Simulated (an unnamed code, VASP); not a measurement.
# Sr: VASP beside the unnamed code

```
Sr
1.0
     4.24535    0.00000    0.00000
    -2.12268    3.67658    0.00000
     0.00000    0.00000    7.15575
Sr
2
Direct
  0.33333 0.66667 0.25000
  0.66667 0.33333 0.75000
```

Change from the starting cell: strain -0.015 along x and y, +0.015 along z, atoms carried along.

Alike in both runs: task single point; functional r2SCAN; k mesh 12 × 12 × 8; occupations gaussian, width 0.15 eV; no spin polarisation.

|  | VASP | unnamed code |
| --- | --- | --- |
| version | VASP 6.6.1 | unnamed code |
| potentials or method | VASP PAW PBE potentials, release 64 (Sr_sv) | scalar-relativistic, plane waves, PAW |
| plane-wave cutoff (eV) | 520 | 500 |
| valence electrons in the cell | 20 | 20 |

|  | VASP | unnamed code | unnamed code less VASP |
| --- | --- | --- | --- |
| gap on the k mesh at the Fermi level (eV) | none | none | - |
| pressure (GPa) | 0.3 | 0.3 | -0.02 |
| traceless stress, the component that is largest in VASP (GPa) | -0.35 | -0.35 | -0.001 |

VASP's potentials were made for PBE, not for r2SCAN. A gap of «none» marks a metal or a gap that the smearing closes. With one functional, cell and mesh, what is left measures potentials, basis and numerics.

Cost of the runs:

- unnamed code: 18 s of wall time on 1 thread of an Arm Neoverse V2, started by `dft run input.yaml --threads 1 --pin off --max-ram 2560MiB --backend cpu --events-out ev --progress --plain --runs-dir out`.

Each run was timed once on a shared host, so it is rough. A time includes anything else that the run computed. The unnamed code was a development build.
